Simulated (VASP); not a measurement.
The system is CdH2O2.

```xyz
5
Lattice="-1.6759 1.6759 4.3972 1.6759 -1.6759 4.3972 1.6759 1.6759 -4.3972" Properties=species:S:1:pos:R:3 pbc="T T T"
Cd    0.0000    0.0000    0.0000
H     1.6759    0.0000    2.1986
H     0.0000    1.6759    2.1986
O     0.0000    0.0000    5.5054
O     0.0000    0.0000    3.2891
```

| Item | Value |
| --- | --- |
| Program | VASP 6.6.1 |
| Task | relaxation of cell and atoms |
| Functional | PBE |
| Potentials or basis | VASP PAW PBE potentials, release 64 (Cd, H, O) |
| Cutoff | 600 eV |
| k mesh | 8 × 8 × 8 |
| Occupations | gaussian, width 0.1 eV |
| Spin | no spin polarisation |

At the start: pressure -17.8 GPa; volume 9.88 Å³/atom.

Task: Where does the relaxation end?

Result: Over 9 steps the energy falls by 538.8 meV/atom and the volume is 7.46 Å³/atom (-24.5 %); space group I4/mmm (No. 139, to 0.05 Å).

The path:
| step | energy change (eV) | largest force (eV/Å) | pressure (GPa) | volume (Å³) |
| --- | --- | --- | --- | --- |
| 1 | 0.0000 | 2.8061 | -17.80 | 49.40 |
| 2 | -1.8585 | 1.9344 | -12.17 | 41.86 |
| 3 | -2.5608 | 0.8075 | 2.52 | 36.67 |
| 4 | -2.5828 | 0.3474 | 9.81 | 35.17 |
| 5 | -2.5876 | 0.4735 | 7.80 | 35.55 |
| 6 | -2.6821 | 0.1946 | -0.01 | 37.19 |
| 7 | -2.6825 | 0.2443 | -0.63 | 37.33 |
| 8 | -2.6924 | 0.0918 | -0.44 | 37.30 |
| 9 | -2.6938 | 0.0138 | -0.32 | 37.28 |

Final structure:
```cif
data_structure
_symmetry_space_group_name_H-M 'P 1'
_symmetry_Int_Tables_number 1
_cell_length_a 5.0902
_cell_length_b 5.0902
_cell_length_c 5.0902
_cell_angle_alpha 147.822
_cell_angle_beta 147.822
_cell_angle_gamma 46.148
_cell_volume 37.28
loop_
_atom_site_label
_atom_site_type_symbol
_atom_site_fract_x
_atom_site_fract_y
_atom_site_fract_z
_atom_site_occupancy
Cd1 Cd 0.00000 0.00000 0.00000 1
H1 H 0.25000 0.75000 0.50000 1
H2 H 0.75000 0.25000 0.50000 1
O1 O 0.65825 0.65825 0.00000 1
O2 O 0.34175 0.34175 0.00000 1
```

Caveat: the volume moved by over 15 % at a fixed basis, so the end points are rough.

The PBE cell relaxation behind this (5 atoms in its input) took 26 min of wall time on one MPI rank of AMD EPYC 7R13 (Zen 3). Launch command: `mpirun -np 1 vasp_std > vasp.out`. The host was shared with other jobs.
